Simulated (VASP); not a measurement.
SrO: vibrations by perturbation theory with PBEsol

SrO:

```
CELL_PARAMETERS angstrom
3.53673 0.00000 0.00000
-1.76837 3.06290 0.00000
0.00000 0.00000 6.21331
ATOMIC_POSITIONS crystal
Sr 0.00000 0.00000 0.00000
Sr 0.00000 0.00000 0.50000
O 0.33333 0.66667 0.25000
O 0.66667 0.33333 0.75000
```

```yaml
Program: VASP 6.6.1
Task: vibrations by perturbation theory
Functional: PBEsol
Potentials_or_basis: VASP PAW PBE potentials, release 64 (Sr_sv, O)
Cutoff: 800 eV
k_mesh: 9 × 9 × 4
Occupations: gaussian, width 0.01 eV
Spin: no spin polarisation
Dipole_correction: no
Second_try: timeout
Further_INCAR_settings: ALGO = Normal; EDIFF = 1e-08; NBANDS = 24; IBRION = 8; NSW = 1
```

```yaml
Electronic_dielectric_tensor_diagonal: 3.87, 3.87, 4.03
Born_charges_mean_of_the_diagonal: Sr +2.48; O -2.48 e
Highest_phonon_frequency_at_Γ_LO-TO_splitting_left_out: 432 cm⁻¹
```

Phonon frequencies in cm⁻¹ (negative: imaginary):
```
              q point                              frequencies
(0.000, 0.000, 0.000)  0 0 0 36 36 204 204 207 245 265 265 432
```

Electronic dielectric tensor:
```
3.87 0.00 0.00
0.00 3.87 0.00
0.00 0.00 4.03
```

Born effective charge tensors (e):
atom 1, Sr
```
2.44 0.00 0.00
0.00 2.44 0.00
0.00 0.00 2.56
```
atom 2, Sr
```
2.44 0.00 0.00
0.00 2.44 0.00
0.00 0.00 2.56
```
atom 3, O
```
-2.44  0.00  0.00
 0.00 -2.44  0.00
 0.00  0.00 -2.56
```
atom 4, O
```
-2.44  0.00  0.00
 0.00 -2.44  0.00
 0.00  0.00 -2.56
```

Wall time 12 min on 8 MPI ranks on AMD EPYC 7R13 Processor (Zen 3), with other jobs on the host, peak memory 0.99 GiB a rank.
